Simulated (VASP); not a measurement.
Set up this calculation in VASP 6.6.1, as the native input.

```
Task                   : single point
Functional             : LDA
Potentials or basis    : VASP PAW LDA potentials, release 64 (Al, N)
Cutoff                 : 600 eV
k mesh                 : 15 × 15 × 8
Occupations            : gaussian, width 0.02 eV
Spin                   : no spin polarisation
Dipole correction      : no
Further INCAR settings : ALGO = Normal; EDIFF = 1e-06; NBANDS = 16
```

The structure of AlN lies in POSCAR:

```
AlN
1.0
    3.0401660463      0.0000000000      0.0000000000
   -1.5200830232      2.6328610278      0.0000000000
    0.0000000000      0.0000000000      4.8446493689
Al N
2 2
Direct
    0.3333333333      0.6666666667     -0.0016212438
    0.6666666667      0.3333333333      0.4983787562
    0.3333333333      0.6666666667      0.3816212438
    0.6666666667      0.3333333333      0.8816212438
```

These files were run (other wordings do the same):

INCAR

```
PREC     = Accurate       # precision mode
ENCUT    = 600            # plane-wave cutoff, eV
EDIFF    = 1E-6           # SCF threshold, eV
ISMEAR   = 0              # smearing method
SIGMA    = 0.02           # smearing width, eV
LREAL    = F              # projectors in reciprocal space
LASPH    = T              # aspherical terms in the spheres
NELM     = 120            # most SCF steps
ALGO     = Normal         # electronic algorithm
ISIF     = 2              # what is computed and relaxed
LWAVE    = F              # write WAVECAR
LCHARG   = F              # write CHGCAR
NBANDS   = 16             # bands
GGA_COMPAT= F
```

KPOINTS

```
Automatic mesh
0
Gamma
  15 15 8
```

Potentials or basis: VASP PAW LDA potentials, release 64 (Al, N).

Command:

```sh
$ cat potpaw_LDA.64/Al/POTCAR potpaw_LDA.64/N/POTCAR > POTCAR
$ mpirun -np 1 vasp_std > vasp.out
```

It gave:

```
Pressure               : 12.7 GPa
Band gap on the k mesh : 4.86 eV
```

Caveat: the cell stands under pressure.

It took 48 s on 1 thread of Intel Xeon 8481C (shared host), peak memory 0.2 GiB.
